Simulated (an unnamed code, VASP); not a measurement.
InRu3 in VASP and in the unnamed code

```
CELL_PARAMETERS angstrom
3.73121 2.15422 2.63766
-3.73121 2.15422 2.63766
0.00000 -4.30844 2.63766
ATOMIC_POSITIONS crystal
In 0.00000 0.00000 0.00000
In 0.50000 0.50000 0.50000
Ru 0.54473 0.95527 0.25000
Ru 0.25000 0.54473 0.95527
Ru 0.95527 0.25000 0.54473
Ru 0.45527 0.04473 0.75000
Ru 0.75000 0.45527 0.04473
Ru 0.04473 0.75000 0.45527
```

Alike in both runs: functional PBE; k mesh 6 × 6 × 6; occupations gaussian, width 0.1 eV; no spin polarisation.

The unnamed code relaxed the structure, and its values are those at the end. VASP's run is a single point on that final structure, the one shown.

```csv
,VASP,unnamed code
version,VASP 6.6.1,unnamed code
potentials or method,"VASP PAW PBE potentials, release 64 (In_d, Ru_pv)","scalar-relativistic, plane waves, PAW"
plane-wave cutoff (eV),520,420
valence electrons in the cell,110,122
```

|  | VASP | unnamed code | unnamed code less VASP |
| --- | --- | --- | --- |
| gap on the k mesh at the Fermi level (eV) | none | none | - |
| pressure (GPa) | 0.0 | 0.0 | -0.02 |

A gap of «none» marks a metal or a gap that the smearing closes. The functional is the same, so the differences come from potentials, cutoffs and numerics. VASP's potentials hold 110 valence electrons a cell and the unnamed code's 122, so a difference there can come from the potentials and not from the codes.

Run times:

- unnamed code: 112 s of wall time on 1 thread of an Arm Neoverse V1, started by `dft run input.yaml --threads 1 --pin off --max-ram 2560MiB --backend cpu --events-out ev --progress --plain --runs-dir out`.

Each run was timed once on a shared host, so it is rough. The unnamed code's time covers its whole relaxation, of 5 steps. The unnamed code was a development build. These times show the scale of the cost.
